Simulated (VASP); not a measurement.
# RuC18 in VASP: notebook

Runs on RuC18. Level: PBE. Tasks: single point.

All numbers are computed with VASP 6.6.1; they aren't measurements. Logs are shortened: lines on timing, memory, paths and dates and some standing lists are left out, and cuts for length are marked.

### Step 1. The cell of the first run

The cell holds a slab with vacuum, 19 atoms: a = 7.398 Å, b = 7.398 Å, c = 13.000 Å, α = 90.00°, β = 90.00°, γ = 120.00°.

### Step 2. Single point, PBE

INCAR

```
SYSTEM = RuC18
PREC = Accurate
ENCUT = 520
EDIFF = 1E-7
ISMEAR = 0
SIGMA = 0.02
LREAL = Auto
LASPH = .TRUE.
NELM = 60
ALGO = Normal
ISIF = 2
LWAVE = .FALSE.
LCHARG = .FALSE.
GGA = PE
NBANDS = 58
```

KPOINTS

```
Automatic mesh
0
G
  2 2 1
  0 0 0
```

POSCAR

```
RuC18
1.0
    7.3980000000      0.0000000000      0.0000000000
   -3.6990000000      6.4068560000      0.0000000000
    0.0000000000      0.0000000000     13.0000000000
C Ru
18 1
Direct
   -0.0017822052     -0.0068804418      0.0781998462
    0.2196900764      0.1043817748      0.0793326923
   -0.0026561838      0.3269304008      0.0819634615
    0.2211306151      0.4390044040      0.0821603077
   -0.0008344870      0.6635624400      0.0774513846
    0.2200074984      0.7722358673      0.0808020769
    0.3292328540     -0.0068997961      0.0816477692
    0.5531398827      0.1052578675      0.0810540769
    0.3304706976      0.3274977618      0.0797563077
    0.5513771654      0.4398962611      0.0762965385
    0.3310678866      0.6600316911      0.0807313077
    0.5525508314      0.7702968507      0.0796664615
    0.6644839235     -0.0072692441      0.0804119231
    0.8867918310      0.1035287823      0.0793476923
    0.6630929434      0.3287728021      0.0723066923
    0.8870903369      0.4403755914      0.0745389231
    0.6639235341      0.6608057056      0.0765200769
    0.8868744892      0.7720663614      0.0762450769
    0.7660871629      0.2650872753      0.2107986154
```

Potentials or basis: VASP PAW PBE potentials, release 64 (C, Ru_pv).

On the command line:

```
$ cat potpaw_PBE.64/C/POTCAR potpaw_PBE.64/Ru_pv/POTCAR > POTCAR
$ mpirun -np 1 vasp_std > vasp.out
```

OUTCAR:

```text
SYSTEM = RuC18
   PREC = Accurate
   ENCUT = 520
   EDIFF = 1E-7
   ISMEAR = 0
   LREAL = Auto
   LASPH = .TRUE.
   NELM = 60
   ISIF = 2
   GGA = PE

 ion  position               nearest neighbor table
   1  0.998  0.993  0.078-  18 1.42   2 1.42  14 1.42
   2  0.220  0.104  0.079-   7 1.42   1 1.42   9 1.43
   3  0.997  0.327  0.082-  14 1.43   4 1.43  16 1.44  19 2.27
   4  0.221  0.439  0.082-   9 1.42  11 1.42   3 1.43
   5  0.999  0.664  0.077-  18 1.41   6 1.42  16 1.43
   6  0.220  0.772  0.081-   7 1.42   5 1.42  11 1.43
   7  0.329  0.993  0.082-   6 1.42   2 1.42   8 1.43
   8  0.553  0.105  0.081-  13 1.43   7 1.43  15 1.44  19 2.21
   9  0.330  0.327  0.080-   4 1.42  10 1.42   2 1.43
  10  0.551  0.440  0.076-  17 1.42   9 1.42  15 1.43
  11  0.331  0.660  0.081-   4 1.42  12 1.42   6 1.43
  12  0.553  0.770  0.080-  17 1.42  11 1.42  13 1.43
  13  0.664  0.993  0.080-  14 1.42  12 1.43   8 1.43  19 2.45
  14  0.887  0.104  0.079-   1 1.42  13 1.42   3 1.43  19 2.49
  15  0.663  0.329  0.072-  10 1.43  16 1.44   8 1.44  19 2.10
  16  0.887  0.440  0.075-   5 1.43  15 1.44   3 1.44  19 2.11
  17  0.664  0.661  0.077-  10 1.42  12 1.42  18 1.43
  18  0.887  0.772  0.076-   5 1.41   1 1.42  17 1.43
  19  0.766  0.265  0.211-  15 2.10  16 2.11   8 2.21   3 2.27  13 2.45  14 2.49

  LATTYP: Found a hexagonal cell.
 ALAT       =     7.3980000000
 C/A-ratio  =     1.7572316842

  Lattice vectors:

 A1 = (   7.3980000000,   0.0000000000,   0.0000000000)
 A2 = (  -3.6990000000,   6.4068560000,   0.0000000000)
 A3 = (   0.0000000000,   0.0000000000,  13.0000000000)

Analysis of symmetry for initial positions (statically):
=====================================================================
 Subroutine PRICEL returns:
 Original cell was already a primitive cell.

 Routine SETGRP: Setting up the symmetry group for a
 hexagonal supercell.

 Subroutine GETGRP returns: Found  1 space group operations
 (whereof  1 operations were pure point group operations)
 out of a pool of 24 trial point group operations.

The static configuration has the point symmetry C_1 .

Analysis of symmetry for dynamics (positions and initial velocities):
=====================================================================
 Subroutine PRICEL returns:
 Original cell was already a primitive cell.

 Routine SETGRP: Setting up the symmetry group for a
 hexagonal supercell.

 Subroutine GETGRP returns: Found  1 space group operations
 (whereof  1 operations were pure point group operations)
 out of a pool of 24 trial point group operations.

The dynamic configuration has the point symmetry C_1 .

 Subroutine INISYM returns: Found  1 space group operations
 (whereof  1 operations are pure point group operations),
 and found     1 'primitive' translations

----------------------------------------------------------------------------------------

                                     Primitive cell

  volume of cell :     616.1730

  direct lattice vectors                    reciprocal lattice vectors
     7.398000000  0.000000000  0.000000000     0.135171668  0.078041398  0.000000000
    -3.699000000  6.406856000  0.000000000     0.000000000  0.156082796  0.000000000
     0.000000000  0.000000000 13.000000000     0.000000000  0.000000000  0.076923077

  length of vectors
     7.398000000  7.398000054 13.000000000     0.156082797  0.156082796  0.076923077

  position of ions in fractional coordinates (direct lattice)
     0.998217795  0.993119558  0.078199846
     0.219690076  0.104381775  0.079332692
     0.997343816  0.326930401  0.081963462
     0.221130615  0.439004404  0.082160308
     0.999165513  0.663562440  0.077451385
     0.220007498  0.772235867  0.080802077
[... 11 lines left out ...]
     0.886874489  0.772066361  0.076245077
     0.766087163  0.265087275  0.210798615

  ion indices of the primitive-cell ions
   primitive index   ion index
                 1           1
                 2           2
                 3           3
                 4           4
                 5           5
                 6           6
[... 11 lines left out ...]
                18          18
                19          19

----------------------------------------------------------------------------------------

 KPOINTS: Automatic mesh

Automatic generation of k-mesh.
 Grid dimensions read from file:
 generate k-points for:    2    2    1

 Generating k-lattice:

  Cartesian coordinates                     Fractional coordinates (reciprocal lattice)
     0.067585834  0.039020699  0.000000000     0.500000000 -0.000000000  0.000000000
     0.000000000  0.078041398  0.000000000     0.000000000  0.500000000  0.000000000
     0.000000000  0.000000000  0.076923077     0.000000000  0.000000000  1.000000000

  Length of vectors
     0.078041399  0.078041398  0.076923077

  Shift w.r.t. Gamma in fractional coordinates (k-lattice)
     0.000000000  0.000000000  0.000000000

 Subroutine IBZKPT returns following result:
 ===========================================

 Found      4 irreducible k-points:

 Following reciprocal coordinates:
            Coordinates               Weight
  0.000000  0.000000  0.000000      1.000000
  0.500000  0.000000  0.000000      1.000000
  0.000000  0.500000  0.000000      1.000000
  0.500000  0.500000  0.000000      1.000000
   k-points           NKPTS =      4   k-points in BZ     NKDIM =      4   number of bands    NBANDS=     58
   number of dos      NEDOS =    301   number of ions     NIONS =     19
   total plane-waves  NPLWV = 307328
   dimension x,y,z NGX =    56 NGY =   56 NGZ =   98
   dimension x,y,z NGXF=   112 NGYF=  112 NGZF=  196
   ions per type =              18   1
   NGX,Y,Z   is equivalent  to a cutoff of  12.58, 12.58, 12.53 a.u.
   NGXF,Y,Z  is equivalent  to a cutoff of  25.17, 25.17, 25.06 a.u.
 SYSTEM =  RuC18
   PREC   = accura    normal or accurate (medium, high low for compatibility)
   ISTART =      0    job   : 0-new  1-cont  2-samecut
   ICHARG =      2    charge: 1-file 2-atom 10-const
   ISPIN  =      1    spin polarized calculation?
   LNONCOLLINEAR =      F non collinear calculations
   LSORBIT =      F    spin-orbit coupling
   LASPH  =      T    aspherical Exc in radial PAW
   ENCUT  =  520.0 eV  38.22 Ry    6.18 a.u.  13.76 13.76 24.17*2*pi/ulx,y,z
   NELM   =     60;   NELMIN=  2; NELMDL= -5     # of ELM steps
   EDIFF  = 0.1E-06   stopping-criterion for ELM
   LREAL  =      T    real-space projection
   EDIFFG = 0.1E-05   stopping-criterion for IOM
   NSW    =      0    number of steps for IOM
   IBRION =     -1    ionic relax: 0-MD 1-quasi-New 2-CG
   NFREE  =      0    steps in history (QN), initial steepest desc. (CG)
   ISIF   =      2    stress and relaxation
   ISYM   =      2    0-nonsym 1-usesym 2-fastsym
   POTIM  = 0.5000    time-step for ionic-motion
   TEBEG  =    0.0;   TEEND  =   0.0 temperature during run
   PSTRESS=    0.0 pullay stress
   NELECT =      86.0000    total number of electrons
   NUPDOWN=      -1.0000    fix difference up-down
   EMIN   =  10.00;   EMAX   =-10.00  energy-range for DOS
   EFERMI =   0.00;   METHOD = LEGACY
   ISMEAR =     0;   SIGMA  =   0.02  broadening in eV -4-tet -1-fermi 0-gaus
   EFERMI_NEDOS =   21; number of points for ismear=-14 and -15
   IALGO  =     38    algorithm
   IMIX   =      4    mixing-type and parameters
     AMIX     =   0.40;   BMIX     =  1.00
     AMIX_MAG =   1.60;   BMIX_MAG =  1.00
  volume/ion in A,a.u.               =      32.43       218.85
  Fermi-wavevector in a.u.,A,eV,Ry     =   0.849194  1.604743  9.811569  0.721130
  Thomas-Fermi vector in A             =   1.964976
   LORBIT       =      0    0 simple, 1 ext, 2 COOP (PROOUT), +10 PAW based schemes
   GGA     = PE    functional components
   LHFCALC =     F    Hartree Fock is set to
   AEXX    =    0.0000 exact exchange contribution
   IVDW    =     0    specifies the selected vdW correction
   LEPSILON=     F    determine dielectric tensor
   LRPA    =     F    only Hartree local field effects (RPA)
 non-spin polarized calculation
 Gauss-broadening in eV      SIGMA  =   0.02
  energy-cutoff  :      520.00
  volume of cell :      616.17
 maximum number of plane-waves:     16651
 NGX is ok and might be reduce to    56

 number of electron      86.0000001 magnetization

 Free energy of the ion-electron system (eV)
  ---------------------------------------------------
  ext. energy  EPLUGINS =         0.00000000
  ---------------------------------------------------
  free energy    TOTEN  =      -169.77806008 eV

  energy without entropy =     -169.77277766  energy(sigma->0) =     -169.77541887

 E-fermi :  -0.8566     XC(G=0):  -3.7881

 val. band max:       -0.8617177539   @ k =   0.5000   0.5000   0.0000
 cond. band min:      -0.8514543024   @ k =   0.0000   0.5000   0.0000
 fundamental gap:      0.0102634514
 Fermi energy:        -0.8565860291

 k-point     1 :       0.0000    0.0000    0.0000
  band No.  band energies     occupation
      1     -43.1078      2.00000
      2     -42.9349      2.00000
      3     -42.7466      2.00000
      4     -20.9355      2.00000
      5     -18.5801      2.00000
      6     -18.4385      2.00000
[... 47 lines left out ...]
     54       3.7332      0.00000
     55       3.7800      0.00000

 k-point     2 :       0.5000    0.0000    0.0000
  band No.  band energies     occupation
      1     -43.1078      2.00000
      2     -42.9349      2.00000
      3     -42.7466      2.00000
      4     -20.3853      2.00000
      5     -20.1804      2.00000
      6     -18.9972      2.00000
[... 47 lines left out ...]
     54       3.6142      0.00000
     55       3.7056      0.00000

 k-point     3 :       0.0000    0.5000    0.0000
  band No.  band energies     occupation
      1     -43.1078      2.00000
      2     -42.9349      2.00000
      3     -42.7466      2.00000
      4     -20.3777      2.00000
      5     -20.1907      2.00000
      6     -19.0036      2.00000
[... 47 lines left out ...]
     54       3.6594      0.00000
     55       3.7116      0.00000

 k-point     4 :       0.5000    0.5000    0.0000
  band No.  band energies     occupation
      1     -43.1078      2.00000
      2     -42.9349      2.00000
      3     -42.7466      2.00000
      4     -20.3757      2.00000
      5     -20.1934      2.00000
      6     -19.0072      2.00000
[... 47 lines left out ...]
     54       3.6803      0.00000
     55       3.7187      0.00000
 [bands above 55 left out]

------------------------ aborting loop because EDIFF is reached ----------------------------------------

  FORCE on cell =-STRESS in cart. coord.  units (eV):
  Direction    XX          YY          ZZ          XY          YZ          ZX
  --------------------------------------------------------------------------------------
  -------------------------------------------------------------------------------------
  Total        6.1970229      6.5836578     -0.3604138     -0.5874693     -1.0832794      0.8784937
  in kB       16.1135429     17.1188738     -0.9371505     -1.5275420     -2.8167507      2.2842657
  external PRESSURE =      10.7650887 kB  Pullay stress =       0.0000000 kB

 VOLUME and BASIS-vectors are now :
 -----------------------------------------------------------------------------
  energy-cutoff  :      520.00
  volume of cell :      616.17
      direct lattice vectors                 reciprocal lattice vectors
     7.398000000  0.000000000  0.000000000     0.135171668  0.078041398  0.000000000
    -3.699000000  6.406856000  0.000000000     0.000000000  0.156082796  0.000000000
     0.000000000  0.000000000 13.000000000     0.000000000  0.000000000  0.076923077

 POSITION                                       TOTAL-FORCE (eV/Angst)
 -----------------------------------------------------------------------------------
      3.71127      6.36277      1.01660        -0.013507      0.029422      0.049589
      1.23916      0.66876      1.03132        -0.033280      0.038929      0.022739
      6.16903      2.09460      1.06552        -0.021803      0.041428     -0.015895
      0.01205      2.81264      1.06808        -0.022692      0.035586      0.005260
      4.93731      4.25135      1.00687        -0.020962      0.028913     -0.003091
     -1.22888      4.94760      1.05043        -0.028444      0.031347     -0.001791
[... 11 lines left out ...]
      3.70522      4.94652      0.99119        -0.027447      0.031373      0.025709
      4.68695      1.69838      2.74038         0.517058     -0.636482     -0.136195
 -----------------------------------------------------------------------------------
    total drift:                               -0.001092      0.019943     -0.010677

  FREE ENERGIE OF THE ION-ELECTRON SYSTEM (eV)
  ---------------------------------------------------
  free  energy   TOTEN  =      -169.7780600785 eV

  energy  without entropy=     -169.7727776604  energy(sigma->0) =     -169.77541887
```

It took 3.1 min on 1 thread of AMD EPYC 9R45 (Zen 5), shared host; peak memory 0.61 GiB.

What came out:

```yaml
Free_energy: -169.7781 eV
Largest_force: 0.831 eV/Å
Band_gap_on_the_k_mesh: zero (bands 43 and 44 overlap by 0.23 eV)
```

Forces in eV/Å, atoms in the order of the input:
```
C   -0.014  0.029  0.050
C   -0.033  0.039  0.023
C   -0.022  0.041 -0.016
C   -0.023  0.036  0.005
C   -0.021  0.029 -0.003
C   -0.028  0.031 -0.002
C   -0.031  0.039 -0.003
C   -0.051  0.028 -0.058
C   -0.029  0.039 -0.006
C   -0.030  0.038 -0.009
C   -0.023  0.035  0.016
C   -0.026  0.031  0.026
C   -0.030  0.037  0.027
C   -0.037  0.045  0.036
C   -0.032  0.038  0.031
C   -0.028  0.045 -0.023
C   -0.031  0.024  0.017
C   -0.027  0.031  0.026
Ru   0.517 -0.636 -0.136
```

Caveat: the k points lie up to 0.49 Å⁻¹ apart; there is no dipole correction, which matters where the two faces differ.

(Continued in part 2 of 2.)
